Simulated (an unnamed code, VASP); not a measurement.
**One calculation of SbAs, two programs**

File INCAR:

```
SYSTEM = SbAs
ALGO = Normal
EDIFF = 1E-6
ENCUT = 500
GGA_COMPAT = .FALSE.
ISIF = 2
ISMEAR = -1
LASPH = .TRUE.
LCHARG = .FALSE.
LREAL = .FALSE.
LWAVE = .FALSE.
NBANDS = 12
NELM = 120
PREC = Accurate
SIGMA = 0.05
```

KPOINTS

```
k-points
0
G
  9 9 9
  0 0 0
```

File POSCAR:

```
SbAs
1.0
    0.0000000000      3.2749750562      3.2749750562
    3.2749750562      0.0000000000      3.2749750562
    3.2749750562      3.2749750562      0.0000000000
As Sb
1 1
Direct
    0.0000000000      0.0000000000      0.0000000000
    0.2500000000      0.2500000000      0.2500000000
```

Input for the unnamed code:

```yaml
crystal:
  lattice:
    - [0.0, 3.2749750562, 3.2749750562]
    - [3.2749750562, 0.0, 3.2749750562]
    - [3.2749750562, 3.2749750562, 0.0]
  atoms:
    - { symbol: As, position: [0.0, 0.0, 0.0] }
    - { symbol: Sb, position: [0.25, 0.25, 0.25] }
kpoints:
  mp_grid: { grid: [9, 9, 9] }
  band_path:
    path:
      - [0.0, 0.0, 0.0]
      - [-0.5, -0.5, 0.0]
      - [-0.375, -0.375, 0.25]
      - [-0.375, 0.0, 0.375]
      - [0.0, 0.0, 0.0]
      - [0.0, 0.0, 0.5]
      - [-0.5, -0.25, 0.25]
      - [-0.5, -0.5, 0.0]
    npoints: 5
scf:
  occupations: { method: fermi_dirac, width: 0.05 }
hamiltonian:
  xc: lda
  pseudopotentials: { kind: all_electron, lapw: { basis_error: 0.00025 } }
output:
  forces: true
  stress: true
  eigenvalues: true
```

Alike in both runs: task single point; functional LDA; k mesh 9 × 9 × 9; occupations fermi-dirac, width 0.05 eV; no spin polarisation.

|  | VASP | unnamed code |
| --- | --- | --- |
| version | VASP 6.6.1 | unnamed code |
| potentials or method | VASP PAW LDA potentials, release 64 (As, Sb), cutoff 500 eV | all-electron LAPW, scalar-relativistic |

VASP gave:

| Item | Value |
| --- | --- |
| pressure (GPa) | -2.8 |

**Question.** What did the unnamed code give for the same quantities?

**Answer.** Pressure (GPa): -2.9.

LDA's correlation is that of Perdew and Zunger in VASP and of Perdew and Wang (1992) in the unnamed code. The unnamed code ran all-electron here, and VASP with PAW potentials.

Spin-orbit coupling is off throughout.
